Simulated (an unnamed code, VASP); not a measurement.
# Se: VASP beside the unnamed code

INCAR

```
PREC = Accurate
ENCUT = 520
EDIFF = 1E-7
ISMEAR = 0
SIGMA = 0.05
LREAL = F
LASPH = T
NELM = 100
ALGO = Normal
ISIF = 2
LWAVE = F
LCHARG = F
GGA = PE
NBANDS = 9
```

Contents of KPOINTS:

```
regular mesh
0
Gamma
  18 18 18
```

File POSCAR:

```
Se
1.0
   -1.7421308792      1.7421308792      1.7421308792
    1.7421308792     -1.7421308792      1.7421308792
    1.7421308792      1.7421308792     -1.7421308792
Se
1
Direct
    0.0000000000      0.0000000000      0.0000000000
```

Input for the unnamed code:

```yaml
crystal:
  lattice:
    - [-1.7421308792, 1.7421308792, 1.7421308792]
    - [1.7421308792, -1.7421308792, 1.7421308792]
    - [1.7421308792, 1.7421308792, -1.7421308792]
  atoms:
    - { symbol: Se, position: [0.0, 0.0, 0.0] }
basis:
  ecutwfc: 420
  ecutrho_ratio: 4
kpoints:
  mp_grid: { grid: [18, 18, 18] }
hamiltonian:
  xc: pbe
scf:
  occupations: { method: gaussian, width: 0.05 }
output:
  forces: true
  stress: true
  eigenvalues: true
```

Alike in both runs: task single point; functional PBE; k mesh 18 × 18 × 18; occupations gaussian, width 0.05 eV; no spin polarisation.

```csv
,VASP,unnamed code
version,VASP 6.6.1,unnamed code
potentials or method,"VASP PAW PBE potentials, release 64 (Se)","scalar-relativistic, plane waves, PAW"
plane-wave cutoff (eV),520,420
valence electrons in the cell,6,16
```

|  | VASP | unnamed code | unnamed code less VASP |
| --- | --- | --- | --- |
| gap on the k mesh at the Fermi level (eV) | none | none | - |
| pressure (GPa) | -2.5 | -2.5 | -0.01 |

A gap of «none» marks a metal or a gap that the smearing closes. VASP's potentials hold 6 valence electrons a cell and the unnamed code's 16, so a difference there can come from the potentials and not from the codes.

How long it took:

|  | VASP | unnamed code |
| --- | --- | --- |
| wall time | not given | 3 s |
| run on | 1 core | 1 thread |
| processor | Intel Xeon Platinum 8488C (Sapphire Rapids) | Arm Neoverse V1 |
| launch command | `mpirun -np 1 vasp_std > vasp.out` | `dft run input.yaml --threads 1 --pin off --max-ram 2560MiB --backend cpu --events-out ev --progress --plain --runs-dir out` |

Each run was timed once on a host shared with other jobs, which can slow it. A run may also have computed things that aren't shown. The unnamed code was a development build. These times show the scale of the cost.
